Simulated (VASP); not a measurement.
# F (Cmce) in VASP: a series of runs

The runs below take F through single point, relaxation of cell and atoms, with PBEsol.

Program: VASP 6.6.1. These are calculated values, not measurements. Logs are shortened: lines on timing, memory, paths and dates and some standing lists are left out, and cuts for length are marked.

## 1. The cell of the first run

The structure is orthorhombic, space group Cmce (No. 64). Conventional cell: a = 6.623 Å, b = 3.678 Å, c = 6.632 Å, α = 90.00°, β = 90.00°, γ = 90.00°. Within 1.9 Å of F (site symmetry m) lie 1 F at 1.40 Å.

## 2. Single point, PBEsol

Input file INCAR:

```
SYSTEM = F
PREC = Accurate ; ENCUT = 520
EDIFF = 1E-6 ; ISMEAR = 0
SIGMA = 0.02 ; LREAL = .False.
LASPH = .True. ; NELM = 60
ALGO = Normal ; ISIF = 2
LWAVE = .False. ; LCHARG = .True.
GGA = PS ; LELF = .True.
LVHAR = .True. ; NBANDS = 22
```

Input file KPOINTS:

```
Automatic mesh
0
Gamma
  8 8 4
  0 0 0
```

Input file POSCAR:

```
F
1.0
    3.3113924683     -1.8391205427      0.0000000000
    3.3113924683      1.8391205427      0.0000000000
    0.0000000000      0.0000000000      6.6322547443
F
4
Direct
    0.9119659096      0.0880340904      0.0937445968
    0.5880340904      0.4119659096      0.5937445968
    0.4119659096      0.5880340904      0.4062554032
    0.0880340904      0.9119659096      0.9062554032
```

Potentials or basis: VASP PAW PBE potentials, release 64 (F).

Command:

```bash
$ cat potpaw_PBE.64/F/POTCAR > POTCAR
$ mpirun -np 1 vasp_std > vasp.out
```

OUTCAR:

```text
SYSTEM = F
   PREC = Accurate
   ENCUT = 520
   EDIFF = 1E-6
   ISMEAR = 0
   LREAL = .False.
   LASPH = .True.
   NELM = 60
   ISIF = 2
   GGA = PS

 ion  position               nearest neighbor table
   1  0.912  0.088  0.094-   4 1.40
   2  0.588  0.412  0.594-   3 1.40
   3  0.412  0.588  0.406-   2 1.40
   4  0.088  0.912  0.906-   1 1.40

  LATTYP: Found a base centered orthorhombic cell.
 ALAT       =     3.6782410854
 B/A-ratio  =     1.8005304119
 C/A-ratio  =     1.8031049598

  Lattice vectors:

 A1 = (  -3.3113924683,  -1.8391205427,   0.0000000000)
 A2 = (   3.3113924683,  -1.8391205427,   0.0000000000)
 A3 = (   0.0000000000,   0.0000000000,   6.6322547443)

Analysis of symmetry for initial positions (statically):
=====================================================================
 Subroutine PRICEL returns:
 Original cell was already a primitive cell.

 Routine SETGRP: Setting up the symmetry group for a
 base centered orthorhombic supercell.

 Subroutine GETGRP returns: Found  8 space group operations
 (whereof  4 operations were pure point group operations)
 out of a pool of  8 trial point group operations.

The static configuration has the point symmetry C_2h.
 The point group associated with its full space group is D_2h.

Analysis of symmetry for dynamics (positions and initial velocities):
=====================================================================
 Subroutine PRICEL returns:
 Original cell was already a primitive cell.

 Routine SETGRP: Setting up the symmetry group for a
 base centered orthorhombic supercell.

 Subroutine GETGRP returns: Found  8 space group operations
 (whereof  4 operations were pure point group operations)
 out of a pool of  8 trial point group operations.

The dynamic configuration has the point symmetry C_2h.
 The point group associated with its full space group is D_2h.

 Subroutine INISYM returns: Found  8 space group operations
 (whereof  4 operations are pure point group operations),
 and found     1 'primitive' translations

----------------------------------------------------------------------------------------

                                     Primitive cell

  volume of cell :      80.7815

  direct lattice vectors                    reciprocal lattice vectors
     3.311392468 -1.839120543  0.000000000     0.150993881 -0.271869075  0.000000000
     3.311392468  1.839120543  0.000000000     0.150993881  0.271869075  0.000000000
     0.000000000  0.000000000  6.632254744     0.000000000  0.000000000  0.150778286

  length of vectors
     3.787833741  3.787833741  6.632254744     0.310985443  0.310985443  0.150778286

  position of ions in fractional coordinates (direct lattice)
     0.911965910  0.088034090  0.093744597
     0.588034090  0.411965910  0.593744597
     0.411965910  0.588034090  0.406255403
     0.088034090  0.911965910  0.906255403

  ion indices of the primitive-cell ions
   primitive index   ion index
                 1           1
                 2           2
                 3           3
                 4           4

----------------------------------------------------------------------------------------

 KPOINTS: Automatic mesh

Automatic generation of k-mesh.
 Grid dimensions read from file:
 generate k-points for:    8    8    4

 Generating k-lattice:

  Cartesian coordinates                     Fractional coordinates (reciprocal lattice)
     0.018874235 -0.033983634  0.000000000     0.125000000  0.000000000  0.000000000
     0.018874235  0.033983634  0.000000000     0.000000000  0.125000000  0.000000000
     0.000000000  0.000000000  0.037694571     0.000000000  0.000000000  0.250000000

  Length of vectors
     0.038873180  0.038873180  0.037694571

  Shift w.r.t. Gamma in fractional coordinates (k-lattice)
     0.000000000  0.000000000  0.000000000

 Subroutine IBZKPT returns following result:
 ===========================================

 Found     63 irreducible k-points:

 Following reciprocal coordinates:
            Coordinates               Weight
  0.000000  0.000000  0.000000      1.000000
  0.125000  0.000000  0.000000      4.000000
  0.250000  0.000000  0.000000      4.000000
  0.375000  0.000000  0.000000      4.000000
  0.500000  0.000000  0.000000      2.000000
  0.125000  0.125000  0.000000      2.000000
[... 16 lines left out ...]
  0.125000  0.000000  0.250000      8.000000
  0.250000  0.000000  0.250000      8.000000
 [... further k-points ...]
   k-points           NKPTS =     63   k-points in BZ     NKDIM =     63   number of bands    NBANDS=     22
   number of dos      NEDOS =    301   number of ions     NIONS =      4
   total plane-waves  NPLWV =  39200
   dimension x,y,z NGX =    28 NGY =   28 NGZ =   50
   dimension x,y,z NGXF=    56 NGYF=   56 NGZF=  100
   ions per type =               4
   NGX,Y,Z   is equivalent  to a cutoff of  12.29, 12.29, 12.53 a.u.
   NGXF,Y,Z  is equivalent  to a cutoff of  24.58, 24.58, 25.07 a.u.
 SYSTEM =  F
   PREC   = accura    normal or accurate (medium, high low for compatibility)
   ISTART =      0    job   : 0-new  1-cont  2-samecut
   ICHARG =      2    charge: 1-file 2-atom 10-const
   ISPIN  =      1    spin polarized calculation?
   LNONCOLLINEAR =      F non collinear calculations
   LSORBIT =      F    spin-orbit coupling
   LASPH  =      T    aspherical Exc in radial PAW
   ENCUT  =  520.0 eV  38.22 Ry    6.18 a.u.   7.04  7.04 12.33*2*pi/ulx,y,z
   NELM   =     60;   NELMIN=  2; NELMDL= -5     # of ELM steps
   EDIFF  = 0.1E-05   stopping-criterion for ELM
   LREAL  =      F    real-space projection
[... 7 lines left out ...]
   TEBEG  =    0.0;   TEEND  =   0.0 temperature during run
   PSTRESS=    0.0 pullay stress
   NELECT =      28.0000    total number of electrons
   NUPDOWN=      -1.0000    fix difference up-down
   EMIN   =  10.00;   EMAX   =-10.00  energy-range for DOS
   EFERMI =   0.00;   METHOD = LEGACY
   ISMEAR =     0;   SIGMA  =   0.02  broadening in eV -4-tet -1-fermi 0-gaus
   EFERMI_NEDOS =   21; number of points for ismear=-14 and -15
   IALGO  =     38    algorithm
   IMIX   =      4    mixing-type and parameters
     AMIX     =   0.40;   BMIX     =  1.00
     AMIX_MAG =   1.60;   BMIX_MAG =  1.00
  volume/ion in A,a.u.               =      20.20       136.29
  Fermi-wavevector in a.u.,A,eV,Ry     =   1.149980  2.173146 17.993068  1.322453
  Thomas-Fermi vector in A             =   2.286646
   LORBIT       =      0    0 simple, 1 ext, 2 COOP (PROOUT), +10 PAW based schemes
   GGA     = PS    functional components
   LHFCALC =     F    Hartree Fock is set to
   AEXX    =    0.0000 exact exchange contribution
   IVDW    =     0    specifies the selected vdW correction
   LEPSILON=     F    determine dielectric tensor
   LRPA    =     F    only Hartree local field effects (RPA)
 non-spin polarized calculation
 Gauss-broadening in eV      SIGMA  =   0.02
  energy-cutoff  :      520.00
  volume of cell :       80.78
 maximum number of plane-waves:      2198
   NGX = 15   NGY = 15   NGZ = 25

 number of electron      28.0000025 magnetization

 Free energy of the ion-electron system (eV)
  ---------------------------------------------------
  ext. energy  EPLUGINS =         0.00000000
  ---------------------------------------------------
  free energy    TOTEN  =        -7.80050978 eV

  energy without entropy =       -7.80050978  energy(sigma->0) =       -7.80050978

 E-fermi :  -5.8336     XC(G=0):  -6.5291

 val. band max:       -6.0479634799   @ k =   0.0000   0.0000   0.0000
 cond. band min:      -2.8639882969   @ k =   0.0000   0.0000   0.0000
 fundamental gap:      3.1839751831
 Fermi energy:        -5.8336350171

 k-point     1 :       0.0000    0.0000    0.0000
  band No.  band energies     occupation
      1     -31.0194      2.00000
      2     -30.9246      2.00000
      3     -24.4516      2.00000
      4     -24.1824      2.00000
      5     -12.6027      2.00000
      6     -12.0612      2.00000
[... 14 lines left out ...]
     21      13.1415      0.00000
     22      13.4125      0.00000

 k-point     2 :       0.1250    0.0000    0.0000
  band No.  band energies     occupation
      1     -31.0122      2.00000
      2     -30.9245      2.00000
      3     -24.4427      2.00000
      4     -24.1941      2.00000
      5     -12.5881      2.00000
      6     -12.0834      2.00000
[... 14 lines left out ...]
     21      12.5942      0.00000
     22      12.9875      0.00000

 k-point     3 :       0.2500    0.0000    0.0000
  band No.  band energies     occupation
      1     -30.9929      2.00000
      2     -30.9257      2.00000
      3     -24.4163      2.00000
      4     -24.2266      2.00000
      5     -12.5428      2.00000
      6     -12.1481      2.00000
[... 14 lines left out ...]
     21      11.3357      0.00000
     22      11.9255      0.00000

 k-point     4 :       0.3750    0.0000    0.0000
  band No.  band energies     occupation
      1     -30.9683      2.00000
      2     -30.9317      2.00000
      3     -24.3756      2.00000
      4     -24.2733      2.00000
      5     -12.4652      2.00000
      6     -12.2469      2.00000
[... 14 lines left out ...]
     21      10.0489      0.00000
     22      10.2545      0.00000

 k-point     5 :       0.5000    0.0000    0.0000
  band No.  band energies     occupation
      1     -30.9460      2.00000
      2     -30.9460      2.00000
      3     -24.3256      2.00000
      4     -24.3256      2.00000
      5     -12.3607      2.00000
      6     -12.3607      2.00000
[... 14 lines left out ...]
     21       8.8537      0.00000
     22       8.8537      0.00000

 k-point     6 :       0.1250    0.1250    0.0000
  band No.  band energies     occupation
      1     -31.0167      2.00000
      2     -30.9229      2.00000
      3     -24.4490      2.00000
      4     -24.1824      2.00000
      5     -12.5964      2.00000
      6     -12.0629      2.00000
[... 14 lines left out ...]
     21      12.6820      0.00000
     22      13.0050      0.00000

 k-point     7 :       0.2500    0.1250    0.0000
  band No.  band energies     occupation
      1     -31.0073      2.00000
      2     -30.9213      2.00000
      3     -24.4377      2.00000
      4     -24.1944      2.00000
      5     -12.5765      2.00000
      6     -12.0871      2.00000
[... 324 lines left out ...]
      6     -12.1643      2.00000
[... 14 lines left out ...]
     21       8.8903      0.00000
     22      10.1189      0.00000

 k-point    21 :       0.5000    0.5000    0.0000
  band No.  band energies     occupation
      1     -31.0008      2.00000
      2     -30.9116      2.00000
      3     -24.4337      2.00000
      4     -24.1824      2.00000
      5     -12.5567      2.00000
      6     -12.0733      2.00000
[... 14 lines left out ...]
     21       8.8351      0.00000
     22      10.7498      0.00000

 k-point    22 :       0.0000    0.0000    0.2500
  band No.  band energies     occupation
      1     -31.0057      2.00000
      2     -30.9388      2.00000
      3     -24.4123      2.00000
      4     -24.2223      2.00000
      5     -12.5297      2.00000
      6     -12.1484      2.00000
[... 14 lines left out ...]
     21      13.3173      0.00000
     22      13.5114      0.00000

 k-point    23 :       0.1250    0.0000    0.2500
  band No.  band energies     occupation
      1     -30.9996      2.00000
      2     -30.9377      2.00000
      3     -24.4064      2.00000
      4     -24.2307      2.00000
      5     -12.5184      2.00000
      6     -12.1623      2.00000
[... 14 lines left out ...]
     21      11.7220      0.00000
     22      12.5176      0.00000

 k-point    24 :       0.2500    0.0000    0.2500
  band No.  band energies     occupation
      1     -30.9832      2.00000
      2     -30.9356      2.00000
      3     -24.3887      2.00000
      4     -24.2546      2.00000
      5     -12.4834      2.00000
      6     -12.2032      2.00000
[... 14 lines left out ...]
     21      10.7437      0.00000
     22      11.8598      0.00000

 [... further k-points ...]

------------------------ aborting loop because EDIFF is reached ----------------------------------------

  FORCE on cell =-STRESS in cart. coord.  units (eV):
  Direction    XX          YY          ZZ          XY          YZ          ZX
  --------------------------------------------------------------------------------------
  -------------------------------------------------------------------------------------
  Total       -0.2752641     -0.0055284      0.7383890      0.0000000      0.0000000      0.0000000
  in kB       -5.4594408     -0.1096474     14.6448095      0.0000000      0.0000000      0.0000000
  external PRESSURE =       3.0252404 kB  Pullay stress =       0.0000000 kB

 VOLUME and BASIS-vectors are now :
 -----------------------------------------------------------------------------
  energy-cutoff  :      520.00
  volume of cell :       80.78
      direct lattice vectors                 reciprocal lattice vectors
     3.311392468 -1.839120543  0.000000000     0.150993881 -0.271869075  0.000000000
     3.311392468  1.839120543  0.000000000     0.150993881  0.271869075  0.000000000
     0.000000000  0.000000000  6.632254744     0.000000000  0.000000000  0.150778286

 POSITION                                       TOTAL-FORCE (eV/Angst)
 -----------------------------------------------------------------------------------
      3.31139     -1.51531      0.62174         0.000000      0.198223      0.383856
      3.31139     -0.32381      3.93787         0.000000     -0.198223      0.383856
      3.31139      0.32381      2.69439         0.000000      0.198223     -0.383856
      3.31139      1.51531      6.01052         0.000000     -0.198223     -0.383856
 -----------------------------------------------------------------------------------
    total drift:                                0.000000     -0.000000      0.000000

  FREE ENERGIE OF THE ION-ELECTRON SYSTEM (eV)
  ---------------------------------------------------
  free  energy   TOTEN  =        -7.8005097792 eV

  energy  without entropy=       -7.8005097792  energy(sigma->0) =       -7.80050978
```

Run time: 90 s. Hardware: 1 thread of Oxide Virtual Turin-like, shared host; peak memory 0.19 GiB.

Results:

- Free energy: -7.8005 eV
- Pressure: 0.3 GPa
- Largest force: 0.432 eV/Å
- Band gap on the k mesh: 3.18 eV

Forces in eV/Å, atoms in the order of the input:
```
F    0.000  0.198  0.384
F    0.000 -0.198  0.384
F    0.000  0.198 -0.384
F    0.000 -0.198 -0.384
```

Levels at points of the mesh, in eV from the valence-band top:
```tsv
k point	band 11	band 12	band 13	band 14	band 15	band 16	band 17	band 18
(0.00, 0.00, 0.00)	-0.36	-0.14	-0.04	0.00	3.18	3.80	8.60	11.43
(0.50, 0.00, 0.00)	-0.18	-0.18	-0.11	-0.11	3.55	3.55	12.23	12.23
(0.50, 0.50, 0.00)	-0.38	-0.36	-0.04	0.00	3.29	3.78	11.50	13.15
(0.00, 0.00, 0.50)	-0.21	-0.21	-0.07	-0.07	3.46	3.46	9.53	9.53
(0.50, 0.00, 0.50)	-0.15	-0.15	-0.07	-0.07	3.53	3.53	12.83	12.83
(0.50, 0.50, 0.50)	-0.22	-0.22	-0.17	-0.17	3.52	3.52	12.16	12.16
```

Caveat: this functional lacks dispersion, which holds the molecules together, so the pressure and a relaxed volume are unreliable; the PAW data sets were made with another functional, which shifts forces and pressure a little. A k mesh can miss the band edges.

## 3. Single point, PBEsol

Input file INCAR:

```
  ALGO = Normal
  EDIFF = 1E-6
  ENCUT = 520
  GGA = PS
  ISIF = 2
  ISMEAR = 1
  LASPH = True
  LCHARG = False
  LREAL = False
  LWAVE = False
  NBANDS = 22
  NELM = 80
  PREC = Accurate
  SIGMA = 0.02
```

Input file KPOINTS:

```
k-points
0
Gamma
  8 8 4
```

Input file POSCAR:

```
F
1.0
    3.3113917384     -1.8391216562      0.0000000000
    3.3113917384      1.8391216562      0.0000000000
    0.0000000000      0.0000000000      6.6322480865
F
4
Direct
    0.9119662383      0.0880337617      0.0937447806
    0.5880337617      0.4119662383      0.5937447806
    0.4119662383      0.5880337617      0.4062552194
    0.0880337617      0.9119662383      0.9062552194
```

Potentials or basis: VASP PAW PBE potentials, release 64 (F).

Command:

```bash
$ cat potpaw_PBE.64/F/POTCAR > POTCAR
$ mpirun -np 1 vasp_std > vasp.out
```

Wall time 72 s (1 thread of Oxide Virtual Turin-like, shared host); peak memory 0.19 GiB.

Results (log left out):

```
Free energy            : -7.8004 eV
Pressure               : 0.3 GPa
Largest force          : 0.432 eV/Å
Band gap on the k mesh : 3.18 eV
```

Forces on the atoms (eV/Å):
```
F    0.000  0.198  0.384
F    0.000 -0.198  0.384
F    0.000  0.198 -0.384
F    0.000 -0.198 -0.384
```

Stress tensor (GPa, compression positive):
```
-0.55  0.00  0.00
 0.00 -0.02  0.00
 0.00  0.00  1.46
```

Levels at points of the mesh, in eV from the valence-band top:
```tsv
k point	band 10	band 11	band 12	band 13	band 14	band 15	band 16	band 17	band 18	band 19
(0.00, 0.00, 0.00)	-3.46	-0.36	-0.14	-0.04	0.00	3.18	3.80	8.60	11.43	12.27
(0.50, 0.00, 0.00)	-3.59	-0.18	-0.18	-0.11	-0.11	3.55	3.55	12.23	12.23	14.79
(0.50, 0.50, 0.00)	-3.49	-0.38	-0.36	-0.04	0.00	3.29	3.78	11.50	13.15	13.80
(0.00, 0.00, 0.50)	-3.49	-0.21	-0.21	-0.07	-0.07	3.46	3.46	9.53	9.53	15.34
(0.50, 0.00, 0.50)	-3.59	-0.15	-0.15	-0.07	-0.07	3.53	3.53	12.83	12.83	12.98
(0.50, 0.50, 0.50)	-3.53	-0.22	-0.22	-0.17	-0.17	3.52	3.52	12.16	12.16	13.91
```

Caveat: this functional lacks dispersion, which holds the molecules together, so the pressure and a relaxed volume are unreliable; the PAW data sets were made with another functional, which shifts forces and pressure a little. A k mesh can miss the band edges.

(Part 1 of 2 ends here.)
